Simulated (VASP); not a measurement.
## Cd4W: relaxation of cell and atoms with PBE

Cd4W:

```
Cd W
1.0
    -3.23413    3.23413    3.23413
     3.23413   -3.23413    3.23413
     3.23413    3.23413   -3.23413
Cd W
4 1
Direct
  0.50000 0.50000 0.50000
  0.50000 0.00000 0.00000
  0.00000 0.00000 0.50000
  0.00000 0.50000 0.00000
  0.00000 0.00000 0.00000
```

The cell was generated, and may not be a known phase.

- Program: VASP 6.6.1
- Task: relaxation of cell and atoms
- Functional: PBE
- Potentials or basis: VASP PAW PBE potentials, release 64 (Cd, W_sv)
- Cutoff: 600 eV
- k mesh: 8 × 8 × 8
- Occupations: gaussian, width 0.1 eV
- Spin: no spin polarisation
- Dipole correction: no
- Further INCAR settings: ALGO = Normal; EDIFF = 1e-06; IBRION = 2; EDIFFG = -0.01; NSW = 100; ISIF = 3

```json
{
  "Relaxed volume": "27.25 Å³/atom",
  "Relaxed cell": "a = 5.615 Å, b = 5.615 Å, c = 5.615 Å, α = 109.47°, β = 109.47°, γ = 109.47°",
  "Space group after relaxing (to 0.1 Å)": "Im-3m (No. 229)",
  "Energy gained by relaxing": "0.2 meV/atom",
  "Ionic steps": "3",
  "Pressure after relaxing": "0.0 GPa",
  "Band gap on the k mesh": "zero (bands 31 and 32 overlap by 1.45 eV)"
}
```

Step by step:
```
step  energy change (eV)  largest force (eV/Å)  pressure (GPa)  volume (Å³)
   1              0.0000                0.0000            0.37       135.31
   2             -0.0010                0.0000           -0.12       136.55
   3             -0.0011                0.0000           -0.01       136.25
```

Final structure:
```
Cd W
1.0
    -3.24159    3.24159    3.24159
     3.24159   -3.24159    3.24159
     3.24159    3.24159   -3.24159
Cd W
4 1
Direct
  0.50000 0.50000 0.50000
  0.50000 0.00000 0.00000
  0.00000 0.00000 0.50000
  0.00000 0.50000 0.00000
  0.00000 0.00000 0.00000
```

Levels at points of the mesh, in eV from the Fermi level:
| k point | band 27 | band 28 | band 29 | band 30 | band 31 | band 32 | band 33 | band 34 | band 35 | band 36 |
| --- | --- | --- | --- | --- | --- | --- | --- | --- | --- | --- |
| (0.00, 0.00, 0.00) | -1.35 | -1.35 | 0.60 | 0.60 | 0.61 | 0.61 | 0.61 | 1.56 | 1.56 | 1.56 |
| (0.50, 0.00, 0.00) | -2.30 | -1.53 | -1.30 | -0.43 | 0.06 | 0.08 | 0.47 | 2.76 | 3.23 | 3.36 |
| (0.50, 0.50, 0.50) | -2.78 | -2.78 | -1.99 | -1.99 | -0.84 | -0.84 | -0.84 | 2.06 | 2.06 | 4.36 |

Run time: 3.4 min on 1 thread of AMD EPYC 9R45 96-Core Processor (Zen 5), on a shared host, peak memory 0.39 GiB.

Caveat: spin-orbit coupling is left out, which moves the levels of the heavy elements.
